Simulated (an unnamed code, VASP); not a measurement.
Two plane-wave programs on GaAs

```
Ga As
1.0
     0.00000    2.76912    2.95797
     2.76912    0.00000    2.95797
     2.76912    2.76912    0.00000
Ga As
1 1
Direct
  0.00000 0.00000 0.00000
  0.25000 0.25000 0.25000
```

Change from the starting cell: strained cell.

Alike in both runs: functional PBE; k mesh 10 × 10 × 10; occupations gaussian, width 0.02 eV; no spin polarisation.

The unnamed code relaxed the structure, and its values are those at the end. VASP's run is a single point on that final structure, the one shown.

|  | VASP | unnamed code |
| --- | --- | --- |
| version | VASP 6.6.1 | unnamed code |
| potentials or method | VASP PAW PBE potentials, release 64 (Ga_d, As) | scalar-relativistic, plane waves, PAW |
| plane-wave cutoff (eV) | 500 | 420 |
| valence electrons in the cell | 18 | 28 |

```csv
,VASP,unnamed code,unnamed code less VASP
gap on the k mesh at the Fermi level (eV),0.31,0.31,-0.004
least direct gap on the mesh (eV),0.31,0.31,-0.004
pressure (GPa),3.1,2.9,-0.17
```

VASP's potentials hold 18 valence electrons a cell and the unnamed code's 28, so a difference there can come from the potentials and not from the codes. The unnamed code's warnings: stress scf threshold loose.

Cost of the runs:

- unnamed code: 2.1 s of wall time on 4 threads of an Intel Xeon 6975P-C (Granite Rapids), started by `dft run input.yaml --threads 4 --pin off --max-ram 8192MiB --backend cpu --events-out ev --progress --plain --runs-dir out`.

Each time is that of a single run on a shared host, so it is rough. The unnamed code's time covers its whole relaxation. The unnamed code was a development build.
